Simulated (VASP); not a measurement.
Set up this calculation in VASP 6.6.1, as the native input.

```yaml
Task: single point
Functional: PBE
Potentials_or_basis: VASP PAW PBE potentials, release 64 (P)
Cutoff: 520 eV
k_mesh: 6 × 6 × 6
Occupations: gaussian, width 0.1 eV
Spin: no spin polarisation
Dipole_correction: no
Further_INCAR_settings: ALGO = Normal; EDIFF = 1e-06; NBANDS = 18
```

The structure of P lies in POSCAR:

```
P
1.0
   -2.4609341607      2.4609341607      2.4021537740
    2.4609341607     -2.4609341607      2.4021537740
    2.4609341607      2.4609341607     -2.4021537740
P
4
Direct
    0.7501215813      0.7501215813      0.5002431625
    0.2498784187      0.2498784187      0.4997568375
    0.2498784187      0.7501215813      0.0000000000
    0.7501215813      0.2498784187      0.0000000000
```

The cell was generated, and may not be a known phase.

The input as run:

INCAR

```
SYSTEM = P
  PREC = Accurate
  ENCUT = 520
  EDIFF = 1E-6
  ISMEAR = 0
  SIGMA = 0.1
  LREAL = .FALSE.
  LASPH = .TRUE.
  NELM = 60
  ALGO = Normal
  ISIF = 2
  LWAVE = .FALSE.
  LCHARG = .FALSE.
  GGA = PE
  NBANDS = 18
```

KPOINTS

```
Automatic mesh
0
G
  6 6 6
  0 0 0
```

Potentials or basis: VASP PAW PBE potentials, release 64 (P).

Command:

```bash
$ cat potpaw_PBE.64/P/POTCAR > POTCAR
$ mpirun -np 1 vasp_std > vasp.out
```

It gave:

```yaml
Pressure: -0.3 GPa
Largest_force: 0.003 eV/Å
Band_gap_on_the_k_mesh: zero (bands 10 and 11 overlap by 2.76 eV)
```

Run time: 8.8 s on 1 thread of AMD EPYC 9R45 96-Core Processor (Zen 5), on a shared host, peak memory 0.14 GiB.
